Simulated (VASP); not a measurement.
# TeO4 in VASP: a series of runs

TeO4 is run at these levels: PBE; tasks: single point, relaxation of shape and atoms at fixed volume.

All numbers are computed with VASP 6.6.1; they aren't measurements. Logs are shortened: lines on timing, memory, paths and dates and some standing lists are left out, and cuts for length are marked.

### 1 The cell of the first run

The typed cell holds 10 atoms: a = 3.890 Å, b = 4.887 Å, c = 7.778 Å, α = 81.45°, β = 89.23°, γ = 81.70°.

### 2 Single point, PBE

The input, INCAR:

```
SYSTEM = TeO4
ALGO = Normal ; EDIFF = 1E-6
ENCUT = 520 ; GGA = PE
ISIF = 2 ; ISMEAR = 0
LASPH = .True. ; LCHARG = .False.
LREAL = .False. ; LWAVE = .False.
NBANDS = 41 ; NELM = 100
PREC = Accurate ; SIGMA = 0.2
```

The input, KPOINTS:

```
k-points
0
Gamma
  6 4 4
  0 0 0
```

The input, POSCAR:

```
TeO4
1.0
    2.7688489546     -2.7320467033      0.0093223350
    1.0148423299      0.0074515453     -4.7808016523
    5.5367273509      5.4629917297      0.0017799592
Te O
2 8
Direct
   -0.0000101823      0.9999663219      0.0000159599
    0.9999967311      1.0000281933      0.5000084292
    0.1008568530      0.5610351147      0.0514144593
    0.1008187355      0.5611028469      0.5514185819
    0.8992175190      0.4389646014      0.4485581290
    0.8992502675      0.4388928158      0.9485551471
    0.5000017084      0.9999207616      1.0000123180
    0.4999816528      1.0000697391      0.5000004625
    0.9999492024      1.0000107322      0.2500079075
   -0.0000624874      1.0000088733      0.7500086058
```

Potentials or basis: VASP PAW PBE potentials, release 64 (Te, O).

The run is started by

```
cat potpaw_PBE.64/Te/POTCAR potpaw_PBE.64/O/POTCAR > POTCAR
mpirun -np 1 vasp_std > vasp.out
```

OUTCAR:

```text
SYSTEM = TeO4
   EDIFF = 1E-6
   ENCUT = 520
   GGA = PE
   ISIF = 2
   ISMEAR = 0
   LASPH = .True.
   LREAL = .False.
   NELM = 100
   PREC = Accurate

 ion  position               nearest neighbor table
   1  1.000  1.000  0.000-   9 1.94  10 1.94   7 1.94   7 1.94   6 2.10   3 2.10
   2  1.000  0.000  0.500-  10 1.94   9 1.94   8 1.94   8 1.94   4 2.10   5 2.10
   3  0.101  0.561  0.051-   6 1.38   1 2.10
   4  0.101  0.561  0.551-   5 1.38   2 2.10
   5  0.899  0.439  0.449-   4 1.38   2 2.10
   6  0.899  0.439  0.949-   3 1.38   1 2.10
   7  0.500  1.000  0.000-   1 1.94   1 1.94
   8  0.500  0.000  0.500-   2 1.94   2 1.94
   9  1.000  0.000  0.250-   1 1.94   2 1.94
  10  1.000  0.000  0.750-   2 1.94   1 1.94

  LATTYP: Found a triclinic cell.
 ALAT       =     6.6713382006
 B/A-ratio  =     0.5830642557
 C/A-ratio  =     1.1659056512
 COS(alpha) =     0.0133935474
 COS(beta)  =     0.1167133234
 COS(gamma) =     0.6888441208

  Lattice vectors:

 A1 = (  -3.7836912845,   2.7245951580,   4.7714793173)
 A2 = (  -2.7688489546,   2.7320467033,  -0.0093223350)
 A3 = (  -5.5367273509,  -5.4629917297,  -0.0017799592)

Analysis of symmetry for initial positions (statically):
=====================================================================
 Subroutine PRICEL returns:
 Original cell was already a primitive cell.

 Routine SETGRP: Setting up the symmetry group for a
 triclinic supercell.

 Subroutine GETGRP returns: Found  1 space group operations
 (whereof  1 operations were pure point group operations)
 out of a pool of  2 trial point group operations.

The static configuration has the point symmetry C_1 .

Analysis of symmetry for dynamics (positions and initial velocities):
=====================================================================
 Subroutine PRICEL returns:
 Original cell was already a primitive cell.

 Routine SETGRP: Setting up the symmetry group for a
 triclinic supercell.

 Subroutine GETGRP returns: Found  1 space group operations
 (whereof  1 operations were pure point group operations)
 out of a pool of  2 trial point group operations.

The dynamic configuration has the point symmetry C_1 .

 Subroutine INISYM returns: Found  1 space group operations
 (whereof  1 operations are pure point group operations),
 and found     1 'primitive' translations

----------------------------------------------------------------------------------------

                                     Primitive cell

  volume of cell :     144.6889

  direct lattice vectors                    reciprocal lattice vectors
     2.768848955 -2.732046703  0.009322335     0.180507936 -0.182956697  0.038032070
     1.014842330  0.007451545 -4.780801652     0.000385591 -0.000322670 -0.209088593
     5.536727351  5.462991730  0.001779959     0.090271643  0.091553527  0.019305068

  length of vectors
     3.889818843  4.887333109  7.778150909     0.259812830  0.209089197  0.130014244

  position of ions in fractional coordinates (direct lattice)
     0.999989818  0.999966322  0.000015960
     0.999996731  0.000028193  0.500008429
     0.100856853  0.561035115  0.051414459
     0.100818735  0.561102847  0.551418582
     0.899217519  0.438964601  0.448558129
     0.899250268  0.438892816  0.948555147
     0.500001708  0.999920762  0.000012318
     0.499981653  0.000069739  0.500000462
     0.999949202  0.000010732  0.250007907
     0.999937513  0.000008873  0.750008606

  ion indices of the primitive-cell ions
   primitive index   ion index
                 1           1
                 2           2
                 3           3
                 4           4
                 5           5
                 6           6
                 7           7
                 8           8
                 9           9
                10          10

----------------------------------------------------------------------------------------

 KPOINTS: k-points

Automatic generation of k-mesh.
 Grid dimensions read from file:
 generate k-points for:    6    4    4

 Generating k-lattice:

  Cartesian coordinates                     Fractional coordinates (reciprocal lattice)
     0.030084656 -0.030492783  0.006338678     0.166666667  0.000000000  0.000000000
     0.000096398 -0.000080668 -0.052272148     0.000000000  0.250000000 -0.000000000
     0.022567911  0.022888382  0.004826267     0.000000000  0.000000000  0.250000000

  Length of vectors
     0.043302138  0.052272299  0.032503561

  Shift w.r.t. Gamma in fractional coordinates (k-lattice)
     0.000000000  0.000000000  0.000000000

 Subroutine IBZKPT returns following result:
 ===========================================

 Found     52 irreducible k-points:

 Following reciprocal coordinates:
            Coordinates               Weight
  0.000000  0.000000  0.000000      1.000000
  0.166667  0.000000 -0.000000      2.000000
  0.333333  0.000000  0.000000      2.000000
  0.500000  0.000000  0.000000      1.000000
 -0.000000  0.250000  0.000000      2.000000
  0.166667  0.250000 -0.000000      2.000000
[... 16 lines left out ...]
  0.333333  0.250000  0.250000      2.000000
  0.500000  0.250000  0.250000      2.000000
 [... further k-points ...]
   k-points           NKPTS =     52   k-points in BZ     NKDIM =     52   number of bands    NBANDS=     41
   number of dos      NEDOS =    301   number of ions     NIONS =     10
   total plane-waves  NPLWV =  64800
   dimension x,y,z NGX =    30 NGY =   36 NGZ =   60
   dimension x,y,z NGXF=    60 NGYF=   72 NGZF=  120
   ions per type =               2   8
   NGX,Y,Z   is equivalent  to a cutoff of  12.82, 12.25, 12.82 a.u.
   NGXF,Y,Z  is equivalent  to a cutoff of  25.64, 24.49, 25.65 a.u.
 SYSTEM =  TeO4
   PREC   = accura    normal or accurate (medium, high low for compatibility)
   ISTART =      0    job   : 0-new  1-cont  2-samecut
   ICHARG =      2    charge: 1-file 2-atom 10-const
   ISPIN  =      1    spin polarized calculation?
   LNONCOLLINEAR =      F non collinear calculations
   LSORBIT =      F    spin-orbit coupling
   LASPH  =      T    aspherical Exc in radial PAW
   ENCUT  =  520.0 eV  38.22 Ry    6.18 a.u.   7.23  9.09 14.46*2*pi/ulx,y,z
   NELM   =    100;   NELMIN=  2; NELMDL= -5     # of ELM steps
   EDIFF  = 0.1E-05   stopping-criterion for ELM
   LREAL  =      F    real-space projection
   EDIFFG = 0.1E-04   stopping-criterion for IOM
   NSW    =      0    number of steps for IOM
   IBRION =     -1    ionic relax: 0-MD 1-quasi-New 2-CG
   NFREE  =      0    steps in history (QN), initial steepest desc. (CG)
   ISIF   =      2    stress and relaxation
   ISYM   =      2    0-nonsym 1-usesym 2-fastsym
   POTIM  = 0.5000    time-step for ionic-motion
   TEBEG  =    0.0;   TEEND  =   0.0 temperature during run
   PSTRESS=    0.0 pullay stress
   NELECT =      60.0000    total number of electrons
   NUPDOWN=      -1.0000    fix difference up-down
   EMIN   =  10.00;   EMAX   =-10.00  energy-range for DOS
   EFERMI =   0.00;   METHOD = LEGACY
   ISMEAR =     0;   SIGMA  =   0.20  broadening in eV -4-tet -1-fermi 0-gaus
   EFERMI_NEDOS =   21; number of points for ismear=-14 and -15
   IALGO  =     38    algorithm
   IMIX   =      4    mixing-type and parameters
     AMIX     =   0.40;   BMIX     =  1.00
     AMIX_MAG =   1.60;   BMIX_MAG =  1.00
  volume/ion in A,a.u.               =      14.47        97.64
  Fermi-wavevector in a.u.,A,eV,Ry     =   1.220807  2.306990 20.277696  1.490369
  Thomas-Fermi vector in A             =   2.356011
   LORBIT       =      0    0 simple, 1 ext, 2 COOP (PROOUT), +10 PAW based schemes
   GGA     = PE    functional components
   LHFCALC =     F    Hartree Fock is set to
   AEXX    =    0.0000 exact exchange contribution
   IVDW    =     0    specifies the selected vdW correction
   LEPSILON=     F    determine dielectric tensor
   LRPA    =     F    only Hartree local field effects (RPA)
 non-spin polarized calculation
 Gauss-broadening in eV      SIGMA  =   0.20
  energy-cutoff  :      520.00
  volume of cell :      144.69
 maximum number of plane-waves:      3928
 NGX is ok and might be reduce to    30

 number of electron      60.0000030 magnetization

 Free energy of the ion-electron system (eV)
  ---------------------------------------------------
  ext. energy  EPLUGINS =         0.00000000
  ---------------------------------------------------
  free energy    TOTEN  =       -49.73425896 eV

  energy without entropy =      -49.63358164  energy(sigma->0) =      -49.68392030

 E-fermi :   2.4168     XC(G=0):  -9.1176

 val. band max:        2.4140764133   @ k =   0.3333   0.2500   0.5000
 cond. band min:       2.4206421238   @ k =   0.5000   0.2500   0.5000
 fundamental gap:      0.0065657105
 Fermi energy:         2.4167598113

 k-point     1 :       0.0000    0.0000    0.0000
  band No.  band energies     occupation
      1     -20.8244      2.00000
      2     -20.7398      2.00000
      3     -17.4777      2.00000
      4     -16.5029      2.00000
      5     -16.0970      2.00000
      6     -14.6992      2.00000
[... 33 lines left out ...]
     40      12.3327      0.00000
     41      12.6096      0.00000

 k-point     2 :       0.1667    0.0000   -0.0000
  band No.  band energies     occupation
      1     -20.8037      2.00000
      2     -20.7227      2.00000
      3     -17.3458      2.00000
      4     -16.4117      2.00000
      5     -16.0862      2.00000
      6     -14.9338      2.00000
[... 957 lines left out ...]
     40      11.3401      0.00000
     41      11.6202      0.00000

 k-point    24 :       0.5000    0.2500    0.2500
  band No.  band energies     occupation
      1     -20.6963      2.00000
      2     -20.6564      2.00000
      3     -16.6141      2.00000
      4     -16.1804      2.00000
      5     -16.0911      2.00000
      6     -16.0569      2.00000
[... 33 lines left out ...]
     40      11.1696      0.00000
     41      11.8388      0.00000

 [... further k-points ...]

------------------------ aborting loop because EDIFF is reached ----------------------------------------

  FORCE on cell =-STRESS in cart. coord.  units (eV):
  Direction    XX          YY          ZZ          XY          YZ          ZX
  --------------------------------------------------------------------------------------
  -------------------------------------------------------------------------------------
  Total        0.2823605     -0.2524151     -0.0635020      0.0257453      0.0387654     -0.3439513
  in kB        3.1266509     -2.7950577     -0.7031744      0.2850849      0.4292590     -3.8086612
  external PRESSURE =      -0.1238604 kB  Pullay stress =       0.0000000 kB

 VOLUME and BASIS-vectors are now :
 -----------------------------------------------------------------------------
  energy-cutoff  :      520.00
  volume of cell :      144.69
      direct lattice vectors                 reciprocal lattice vectors
     2.768848955 -2.732046703  0.009322335     0.180507936 -0.182956697  0.038032070
     1.014842330  0.007451545 -4.780801652     0.000385591 -0.000322670 -0.209088593
     5.536727351  5.462991730  0.001779959     0.090271643  0.091553527  0.019305068

 POSITION                                       TOTAL-FORCE (eV/Angst)
 -----------------------------------------------------------------------------------
      3.78372     -2.72448     -4.77132        -0.000217     -0.000623     -0.000107
      5.53728     -0.00050      0.01008        -0.000277      0.000200     -0.000234
      1.13329      0.00951     -2.68117         0.257168      0.004606     -0.152017
      3.90164      2.74113     -2.68060         0.257524      0.004616     -0.151836
      5.41882     -0.00296     -2.08942        -0.257424     -0.004367      0.152109
      8.18719      2.72843     -2.08819        -0.257176     -0.004363      0.151922
      2.39926     -1.35851     -4.77576        -0.000123      0.000349     -0.000135
      4.15281      1.36553      0.00522         0.000059     -0.000004      0.000263
      4.15294     -1.36612      0.00972         0.000261     -0.000113      0.000024
      6.92128      1.36541      0.01061         0.000205     -0.000300      0.000012
 -----------------------------------------------------------------------------------
    total drift:                               -0.000005     -0.000006     -0.000004

  FREE ENERGIE OF THE ION-ELECTRON SYSTEM (eV)
  ---------------------------------------------------
  free  energy   TOTEN  =       -49.7342589575 eV

  energy  without entropy=      -49.6335816386  energy(sigma->0) =      -49.68392030
```

It took 3 min on 1 thread of Intel Xeon 6975P-C (Granite Rapids), shared host; peak memory 0.38 GiB.

Results:

| Property | Result |
| --- | --- |
| Free energy | -49.7343 eV |
| Pressure | 0.0 GPa |
| Largest force | 0.299 eV/Å |
| Band gap on the k mesh | zero (bands 30 and 31 overlap by 0.57 eV) |

Forces on the atoms (eV/Å):
```
Te   0.000 -0.001  0.000
Te   0.000  0.000  0.000
O    0.257  0.005 -0.152
O    0.258  0.005 -0.152
O   -0.257 -0.004  0.152
O   -0.257 -0.004  0.152
O    0.000  0.000  0.000
O    0.000  0.000  0.000
O    0.000  0.000  0.000
O    0.000  0.000  0.000
```

Caveat: spin-orbit coupling is left out, which moves the levels of the heavy elements.

### 3 Relaxation of shape and atoms at fixed volume, PBE (14.00 Å³/atom)

The input, INCAR:

```
PREC = Accurate ; ENCUT = 600
EDIFF = 1E-6 ; ISMEAR = 0
SIGMA = 0.1 ; LREAL = False
LASPH = True ; NELM = 100
ALGO = Normal ; ISIF = 4
LWAVE = False ; LCHARG = False
GGA = PE ; IBRION = 2
NSW = 50 ; EDIFFG = -0.01
```

The input, KPOINTS:

```
regular mesh
0
Gamma
  8 8 8
```

The input, POSCAR:

```
TeO4
1.0
    2.7385142751     -2.7040087427      0.0029273483
    2.7385142751      2.7040087427      0.0029273483
   -1.0074535490      0.0000000000      4.7255238757
Te O
1 4
Direct
    0.0000000000      0.0000000000      0.0000000000
    0.1017381831      0.1017381831      0.4386762872
    0.8982618169      0.8982618169      0.5613237128
    0.5000000000      0.0000000000      0.0000000000
    0.0000000000      0.5000000000      0.0000000000
```

Potentials or basis: VASP PAW PBE potentials, release 64 (Te, O).

The run is started by

```
cat potpaw_PBE.64/Te/POTCAR potpaw_PBE.64/O/POTCAR > POTCAR
mpirun -np 1 vasp_std > vasp.out
```

Run time: 6.2 min. Hardware: 1 thread of Intel Xeon 6975P-C (Granite Rapids), shared host; peak memory 0.36 GiB.

The run converged. Its results:

| Quantity | Value |
| --- | --- |
| Free energy | -24.8563 eV |
| Energy gained by relaxing | 4.0 meV/atom |
| Ionic steps | 9 |
| Pressure after relaxing | 1.0 GPa |
| Largest force after relaxing | 0.007 eV/Å |
| Band gap on the k mesh | zero (bands 15 and 16 overlap by 0.73 eV) |

Forces on the atoms (eV/Å):
```
Te   0.000  0.000  0.000
O    0.006  0.000 -0.005
O   -0.006  0.000  0.005
O    0.000  0.000  0.000
O    0.000  0.000  0.000
```

Stress tensor (GPa, compression positive):
```
 1.09  0.00 -0.07
 0.00  0.99  0.00
-0.07  0.00  1.00
```

Step by step:
| step | energy change (eV) | largest force (eV/Å) | pressure (GPa) | volume (Å³) |
| --- | --- | --- | --- | --- |
| 1 | 0.0000 | 0.9141 | 3.48 | 70.00 |
| 2 | 0.0251 | 1.1875 | -1.59 | 70.00 |
| 3 | -0.0177 | 0.0788 | 1.43 | 70.00 |
| 4 | -0.0177 | 0.0692 | 1.47 | 70.00 |
| 5 | -0.0192 | 0.0546 | 1.19 | 70.00 |
| 6 | -0.0193 | 0.0533 | 1.16 | 70.00 |
| 7 | -0.0196 | 0.0252 | 1.11 | 70.00 |
| 8 | -0.0199 | 0.0395 | 1.02 | 70.00 |
| 9 | -0.0201 | 0.0075 | 1.03 | 70.00 |

Final structure:
```
Te O
1.0
     2.74634   -2.71623   -0.01314
     2.74634    2.71623   -0.01314
    -1.03788    0.00000    4.69690
Te O
1 4
Direct
  0.00000 0.00000 0.00000
  0.10522 0.10522 0.43982
  0.89478 0.89478 0.56018
  0.50000 0.00000 0.00000
  0.00000 0.50000 0.00000
```

Levels at points of the mesh, in eV from the Fermi level:
| k point | band 13 | band 14 | band 15 | band 16 | band 17 | band 18 |
| --- | --- | --- | --- | --- | --- | --- |
| (0.00, 0.00, 0.00) | -1.82 | -1.74 | -0.72 | 0.44 | 4.93 | 7.46 |
| (0.50, 0.00, 0.00) | -2.21 | -1.53 | -0.16 | 2.76 | 4.09 | 6.24 |
| (0.50, 0.50, 0.00) | -1.24 | -0.46 | 0.31 | 3.00 | 4.75 | 4.85 |
| (0.00, 0.00, 0.50) | -2.00 | -1.78 | -1.74 | -0.37 | 5.13 | 7.08 |
| (0.50, 0.00, 0.50) | -1.98 | -1.86 | -0.21 | 1.98 | 5.21 | 5.59 |
| (0.50, 0.50, 0.50) | -1.78 | -0.46 | -0.27 | 4.02 | 4.33 | 4.87 |

Caveat: spin-orbit coupling is left out, which moves the levels of the heavy elements.
